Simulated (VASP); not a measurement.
# Ti (Im-3m) in VASP: notebook

Ti is run at these levels: PBE; tasks: single point.

Program: VASP 6.6.1. These are calculated values, not measurements. Logs are shortened: lines on timing, memory, paths and dates and some standing lists are left out, and cuts for length are marked.

## Step 1: The cell of the first run

It takes space group Im-3m (No. 229, cubic). Conventional cell: a = 3.155 Å, b = 3.155 Å, c = 3.155 Å, α = 90.00°, β = 90.00°, γ = 90.00°. Within 3.6 Å of Ti (site symmetry m-3m) lie 14 Ti at 2.73 to 3.15 Å.

This isn't the form of Ti at room conditions, which is hcp.

## Step 2: Single point, PBE, collinear spin (15.70 Å³/atom)

The input, INCAR:

```
SYSTEM = Ti
PREC = Accurate
ENCUT = 520
EDIFF = 1E-7
ISMEAR = 0
SIGMA = 0.15
LREAL = .FALSE.
LASPH = .TRUE.
NELM = 150
ALGO = Normal
ISIF = 2
LWAVE = .FALSE.
LCHARG = .TRUE.
ISPIN = 2
MAGMOM = 0.8
LORBIT = 11
NUPDOWN = 0.8
LMAXMIX = 4
GGA = PE
LELF = .TRUE.
LVHAR = .TRUE.
NBANDS = 16
```

The input, KPOINTS:

```
regular mesh
0
G
  22 22 22
  0 0 0
```

The input, POSCAR:

```
Ti
1.0
   -1.5773836419      1.5773836419      1.5773836419
    1.5773836419     -1.5773836419      1.5773836419
    1.5773836419      1.5773836419     -1.5773836419
Ti
1
Direct
    0.0000000000      0.0000000000      0.0000000000
```

Potentials or basis: VASP PAW PBE potentials, release 64 (Ti_sv).

Run with:

```sh
cat potpaw_PBE.64/Ti_sv/POTCAR > POTCAR
mpirun -np 1 vasp_std > vasp.out
```

OUTCAR:

```text
SYSTEM = Ti
   PREC = Accurate
   ENCUT = 520
   EDIFF = 1E-7
   ISMEAR = 0
   LREAL = .FALSE.
   LASPH = .TRUE.
   NELM = 150
   ISIF = 2
   ISPIN = 2
   LORBIT = 11
   NUPDOWN = 0.8
   GGA = PE

 ion  position               nearest neighbor table
   1  0.000  0.000  0.000-

  LATTYP: Found a body centered cubic cell.
 ALAT       =     3.1547672838

  Lattice vectors:

 A1 = (  -1.5773836419,   1.5773836419,   1.5773836419)
 A2 = (   1.5773836419,  -1.5773836419,   1.5773836419)
 A3 = (   1.5773836419,   1.5773836419,  -1.5773836419)

Analysis of symmetry for initial positions (statically):
=====================================================================
 Subroutine PRICEL returns:
 Original cell was already a primitive cell.

 Routine SETGRP: Setting up the symmetry group for a
 body centered cubic supercell.

 Subroutine GETGRP returns: Found 48 space group operations
 (whereof 48 operations were pure point group operations)
 out of a pool of 48 trial point group operations.

The static configuration has the point symmetry O_h .

Analysis of symmetry for dynamics (positions and initial velocities):
=====================================================================
 Subroutine PRICEL returns:
 Original cell was already a primitive cell.

 Routine SETGRP: Setting up the symmetry group for a
 body centered cubic supercell.

 Subroutine GETGRP returns: Found 48 space group operations
 (whereof 48 operations were pure point group operations)
 out of a pool of 48 trial point group operations.

The dynamic configuration has the point symmetry O_h .

Analysis of structural, dynamic, and magnetic symmetry:
=====================================================================
 Subroutine PRICEL returns:
 Original cell was already a primitive cell.

 Routine SETGRP: Setting up the symmetry group for a
 body centered cubic supercell.

 Subroutine GETGRP returns: Found 48 space group operations
 (whereof 48 operations were pure point group operations)
 out of a pool of 48 trial point group operations.

The overall configuration has the point symmetry O_h .

 Subroutine INISYM returns: Found 48 space group operations
 (whereof 48 operations are pure point group operations),
 and found     1 'primitive' translations

----------------------------------------------------------------------------------------

                                     Primitive cell

  volume of cell :      15.6990

  direct lattice vectors                    reciprocal lattice vectors
    -1.577383642  1.577383642  1.577383642     0.000000000  0.316980592  0.316980592
     1.577383642 -1.577383642  1.577383642     0.316980592  0.000000000  0.316980592
     1.577383642  1.577383642 -1.577383642     0.316980592  0.316980592  0.000000000

  length of vectors
     2.732108611  2.732108611  2.732108611     0.448278252  0.448278252  0.448278252

  position of ions in fractional coordinates (direct lattice)
     0.000000000  0.000000000  0.000000000

  ion indices of the primitive-cell ions
   primitive index   ion index
                 1           1

----------------------------------------------------------------------------------------

 KPOINTS: regular mesh

Automatic generation of k-mesh.
 Grid dimensions read from file:
 generate k-points for:   22   22   22

 Generating k-lattice:

  Cartesian coordinates                     Fractional coordinates (reciprocal lattice)
     0.000000000  0.014408209  0.014408209     0.045454545  0.000000000  0.000000000
     0.014408209  0.000000000  0.014408209     0.000000000  0.045454545  0.000000000
     0.014408209  0.014408209  0.000000000     0.000000000  0.000000000  0.045454545

  Length of vectors
     0.020376284  0.020376284  0.020376284

  Shift w.r.t. Gamma in fractional coordinates (k-lattice)
     0.000000000  0.000000000  0.000000000

 Subroutine IBZKPT returns following result:
 ===========================================

 Found    328 irreducible k-points:

 Following reciprocal coordinates:
            Coordinates               Weight
  0.000000  0.000000  0.000000      1.000000
  0.045455  0.000000  0.000000     12.000000
  0.090909  0.000000  0.000000     12.000000
  0.136364  0.000000  0.000000     12.000000
  0.181818  0.000000  0.000000     12.000000
  0.227273  0.000000  0.000000     12.000000
[... 16 lines left out ...]
  0.090909  0.090909  0.000000     24.000000
  0.136364  0.090909  0.000000     48.000000
 [... further k-points ...]
   k-points           NKPTS =    328   k-points in BZ     NKDIM =    328   number of bands    NBANDS=     16
   number of dos      NEDOS =    301   number of ions     NIONS =      1
   total plane-waves  NPLWV =   8000
   dimension x,y,z NGX =    20 NGY =   20 NGZ =   20
   dimension x,y,z NGXF=    40 NGYF=   40 NGZF=   40
   ions per type =               1
   NGX,Y,Z   is equivalent  to a cutoff of  12.17, 12.17, 12.17 a.u.
   NGXF,Y,Z  is equivalent  to a cutoff of  24.34, 24.34, 24.34 a.u.
 SYSTEM =  Ti
   PREC   = accura    normal or accurate (medium, high low for compatibility)
   ISTART =      0    job   : 0-new  1-cont  2-samecut
   ICHARG =      2    charge: 1-file 2-atom 10-const
   ISPIN  =      2    spin polarized calculation?
   LNONCOLLINEAR =      F non collinear calculations
   LSORBIT =      F    spin-orbit coupling
   LASPH  =      T    aspherical Exc in radial PAW
   ENCUT  =  520.0 eV  38.22 Ry    6.18 a.u.   5.08  5.08  5.08*2*pi/ulx,y,z
   NELM   =    150;   NELMIN=  2; NELMDL= -5     # of ELM steps
   EDIFF  = 0.1E-06   stopping-criterion for ELM
   LREAL  =      F    real-space projection
   EDIFFG = 0.1E-05   stopping-criterion for IOM
   NSW    =      0    number of steps for IOM
   IBRION =     -1    ionic relax: 0-MD 1-quasi-New 2-CG
   NFREE  =      0    steps in history (QN), initial steepest desc. (CG)
   ISIF   =      2    stress and relaxation
   ISYM   =      2    0-nonsym 1-usesym 2-fastsym
   POTIM  = 0.5000    time-step for ionic-motion
   TEBEG  =    0.0;   TEEND  =   0.0 temperature during run
   PSTRESS=    0.0 pullay stress
   NELECT =      12.0000    total number of electrons
   NUPDOWN=       0.8000    fix difference up-down
   EMIN   =  10.00;   EMAX   =-10.00  energy-range for DOS
   EFERMI =   0.00;   METHOD = LEGACY
   ISMEAR =     0;   SIGMA  =   0.15  broadening in eV -4-tet -1-fermi 0-gaus
   EFERMI_NEDOS =   21; number of points for ismear=-14 and -15
   IALGO  =     38    algorithm
   IMIX   =      4    mixing-type and parameters
     AMIX     =   0.40;   BMIX     =  1.00
     AMIX_MAG =   1.60;   BMIX_MAG =  1.00
  volume/ion in A,a.u.               =      15.70       105.94
  Fermi-wavevector in a.u.,A,eV,Ry     =   1.496849  2.828634 30.484617  2.240556
  Thomas-Fermi vector in A             =   2.608812
   LORBIT       =     11    0 simple, 1 ext, 2 COOP (PROOUT), +10 PAW based schemes
   GGA     = PE    functional components
   LHFCALC =     F    Hartree Fock is set to
   AEXX    =    0.0000 exact exchange contribution
   IVDW    =     0    specifies the selected vdW correction
   LEPSILON=     F    determine dielectric tensor
   LRPA    =     F    only Hartree local field effects (RPA)
 spin polarized calculation
 Gauss-broadening in eV      SIGMA  =   0.15
  energy-cutoff  :      520.00
  volume of cell :       15.70
 maximum number of plane-waves:       438
   NGX = 11   NGY = 11   NGZ = 11

 number of electron      11.9999996 magnetization       0.8000000

 Free energy of the ion-electron system (eV)
  ---------------------------------------------------
  ext. energy  EPLUGINS =         0.00000000
  ---------------------------------------------------
  free energy    TOTEN  =        -7.65253409 eV

  energy without entropy =       -7.62918999  energy(sigma->0) =       -7.64086204

 E-fermi :   9.1108     XC(G=0): -11.9635

 val. band max:        9.2530822433   @ k =   0.4091   0.1818  -0.0000
 cond. band min:       9.1149405459   @ k =  -0.3636   0.4091   0.1364
 fundamental gap:     -0.1381416973
 Fermi energy:         9.2669951370

 spin component 1

 k-point     1 :       0.0000    0.0000    0.0000
  band No.  band energies     occupation
      1     -47.3979      1.00000
      2     -23.1144      1.00000
      3     -23.1144      1.00000
      4     -23.1144      1.00000
      5       2.7278      1.00000
      6       9.9322      0.00000
[... 8 lines left out ...]
     15      33.8942      0.00000
     16      38.0346      0.00000

 k-point     2 :       0.0455    0.0000    0.0000
  band No.  band energies     occupation
      1     -47.3939      1.00000
      2     -23.1343      1.00000
      3     -23.1203      1.00000
      4     -23.1145      1.00000
      5       2.8063      1.00000
      6       9.8942      0.00000
[... 8 lines left out ...]
     15      34.0030      0.00000
     16      36.9674      0.00000
[... 387 lines left out ...]
      5       3.6241      1.00000
      6       9.5840      0.00140
[... 8 lines left out ...]
     15      32.7943      0.00000
     16      35.1355      0.00000

 k-point    24 :       0.1364    0.0909    0.0000
  band No.  band energies     occupation
      1     -47.3313      1.00000
      2     -23.4380      1.00000
      3     -23.1970      1.00000
      4     -23.1394      1.00000
      5       4.1005      1.00000
      6       9.3940      0.11560
[... 8 lines left out ...]
     15      32.4550      0.00000
     16      35.1692      0.00000

 [... further k-points ...]

 spin component 2

 k-point     1 :       0.0000    0.0000    0.0000
  band No.  band energies     occupation
      1     -46.9017      1.00000
      2     -22.6211      1.00000
      3     -22.6211      1.00000
      4     -22.6211      1.00000
      5       3.3471      1.00000
      6      10.6111      0.00000
[... 8 lines left out ...]
     15      34.2991      0.00000
     16      38.8478      0.00000

 k-point     2 :       0.0455    0.0000    0.0000
  band No.  band energies     occupation
      1     -46.8978      1.00000
      2     -22.6407      1.00000
      3     -22.6270      1.00000
      4     -22.6213      1.00000
      5       3.4255      1.00000
      6      10.5732      0.00000
[... 8 lines left out ...]
     15      34.4190      0.00000
     16      37.6586      0.00000
[... 387 lines left out ...]
      5       4.2420      1.00000
      6      10.2590      0.00000
[... 8 lines left out ...]
     15      33.4636      0.00000
     16      35.6895      0.00000

 k-point    24 :       0.1364    0.0909    0.0000
  band No.  band energies     occupation
      1     -46.8358      1.00000
      2     -22.9402      1.00000
      3     -22.7023      1.00000
      4     -22.6461      1.00000
      5       4.7178      1.00000
      6      10.0660      0.00000
[... 8 lines left out ...]
     15      32.9653      0.00000
     16      35.8360      0.00000

 [... further k-points ...]

------------------------ aborting loop because EDIFF is reached ----------------------------------------

  FORCE on cell =-STRESS in cart. coord.  units (eV):
  Direction    XX          YY          ZZ          XY          YZ          ZX
  --------------------------------------------------------------------------------------
  -------------------------------------------------------------------------------------
  Total        1.3176541      1.3176541      1.3176541     -0.0000000      0.0000000     -0.0000000
  in kB      134.4745215    134.4745215    134.4745215     -0.0000000      0.0000000     -0.0000000
  external PRESSURE =     134.4745215 kB  Pullay stress =       0.0000000 kB

 VOLUME and BASIS-vectors are now :
 -----------------------------------------------------------------------------
  energy-cutoff  :      520.00
  volume of cell :       15.70
      direct lattice vectors                 reciprocal lattice vectors
    -1.577383642  1.577383642  1.577383642     0.000000000  0.316980592  0.316980592
     1.577383642 -1.577383642  1.577383642     0.316980592  0.000000000  0.316980592
     1.577383642  1.577383642 -1.577383642     0.316980592  0.316980592  0.000000000

 POSITION                                       TOTAL-FORCE (eV/Angst)
 -----------------------------------------------------------------------------------
      0.00000      0.00000      0.00000         0.000000     -0.000000     -0.000000
 -----------------------------------------------------------------------------------
    total drift:                                0.000000      0.000000      0.000000

  FREE ENERGIE OF THE ION-ELECTRON SYSTEM (eV)
  ---------------------------------------------------
  free  energy   TOTEN  =        -7.6525340940 eV

  energy  without entropy=       -7.6291899886  energy(sigma->0) =       -7.64086204

 total charge

# of ion       s       p       d       tot
------------------------------------------
    1        2.264   6.133   1.996  10.394

 magnetization (x)

# of ion       s       p       d       tot
------------------------------------------
    1        0.006   0.053   0.516   0.575
```

Run time: 85 s. Hardware: 1 thread of Intel Xeon 6975P-C (Granite Rapids), shared host; peak memory 0.22 GiB.

Results:

```
Free energy                                           : -7.6525 eV
Pressure                                              : 13.4 GPa
Net moment                                            : 0.80 μB per cell
Site moments                                          : Ti +0.57 μB
Valence electrons inside the program's atomic spheres : Ti 10.39
```

Caveat: the cell stands under pressure; the total moment is fixed, so each spin has its own Fermi level and the state may be an excited one.

[end of part 1 of 2]
